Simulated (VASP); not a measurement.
A run of VASP 6.6.1 is set up as follows.

File INCAR:

```
PREC     = Accurate       # precision mode
ENCUT    = 520            # plane-wave cutoff, eV
EDIFF    = 1E-6           # SCF threshold, eV
ISMEAR   = -1             # smearing method
SIGMA    = 0.05           # smearing width, eV
LREAL    = False          # projectors in reciprocal space
LASPH    = True           # aspherical terms in the spheres
NELM     = 120            # most SCF steps
ALGO     = Normal         # electronic algorithm
ISIF     = 2              # what is computed and relaxed
LWAVE    = False          # write WAVECAR
LCHARG   = False          # write CHGCAR
GGA      = PE             # functional
IVDW     = 12             # dispersion correction
NELECT   = 124.0        
NBANDS   = 78             # bands
GGA_COMPAT= False
```

File KPOINTS:

```
regular mesh
0
Gamma
  2 2 2
```

File POSCAR:

```
Si8O15
1.0
   -4.1337000000     -4.1337000000      0.0000000000
    4.1337000000     -4.1337000000      0.0000000000
    0.0000000000      0.0000000000      5.3034000000
Si O
8 15
Direct
    0.5003250115      0.5000064107     -0.0060951465
    0.0003418245      0.5004560079      0.2502181619
    0.5003241648      0.4999903234      0.5068599389
    0.0003219876      0.5000851537      0.7503378964
    0.0003502915      0.0003154559     -0.0260214202
    0.5003374701      0.0000108861      0.2504538598
    0.0003402521      0.0000639863      0.5270588679
    0.5003207780     -0.0000147568      0.7504561225
    0.2115068825      0.5000089508     -0.0272962628
    0.0002445751      0.0001848223      0.2505554927
    0.7891499141      0.5000747514     -0.0272796696
    0.2114861988      0.4999606890      0.5279722442
    0.0002875148      0.1971806130      0.7503569408
    0.7891695092      0.5000256429      0.5279569710
    0.0003437598      0.8030108619      0.7505558698
    0.6938129279      0.0000199579     -0.0062367538
    0.5003038440      0.6964741031      0.2503974809
    0.3068052834      0.0000529792     -0.0062233661
    0.5003409778      0.3035526284      0.2503999321
    0.6938120812     -0.0000108861      0.5071742656
    0.5003011830      0.7037392651      0.7503903156
    0.3068073397      0.0000228609      0.5071588038
    0.5003534364      0.2962800881      0.7504050232
```

Potentials or basis: VASP PAW PBE potentials, release 64 (Si, O).

Run with:

```bash
$ cat potpaw_PBE.64/Si/POTCAR potpaw_PBE.64/O/POTCAR > POTCAR
$ mpirun -np 1 vasp_std > vasp.out
```

**Question.** Predict the dispersion energy per atom.

**Answer.** -0.245 eV.

**Question.** Predict the largest force.

**Answer.** 0.171 eV/Å.

Forces in eV/Å, atoms in the order of the input:
```
Si   0.001 -0.001  0.133
Si  -0.008  0.008 -0.008
Si   0.001 -0.002 -0.132
Si   0.003 -0.003  0.001
Si  -0.006  0.007  0.044
Si   0.001  0.000  0.000
Si  -0.019  0.019 -0.031
Si   0.001 -0.001  0.001
O    0.008  0.006 -0.015
O    0.009 -0.009  0.010
O   -0.005 -0.007 -0.016
O    0.010  0.009  0.014
O    0.120 -0.121 -0.009
O   -0.008 -0.009  0.014
O   -0.109  0.109 -0.001
O   -0.068 -0.069 -0.044
O   -0.021  0.021  0.001
O    0.069  0.068 -0.043
O    0.021 -0.021  0.001
O   -0.068 -0.069  0.040
O    0.033 -0.032 -0.001
O    0.069  0.067  0.040
O   -0.032  0.032 -0.001
```

Caveat: the k points lie up to 0.59 Å⁻¹ apart; the cell carries a net charge on a neutralising background, which shifts energy and pressure.

The PBE+D3(BJ) single point behind this (23 atoms in its input) needed 3.5 min on one MPI rank of Intel Xeon 8481C. The host was shared with other jobs.
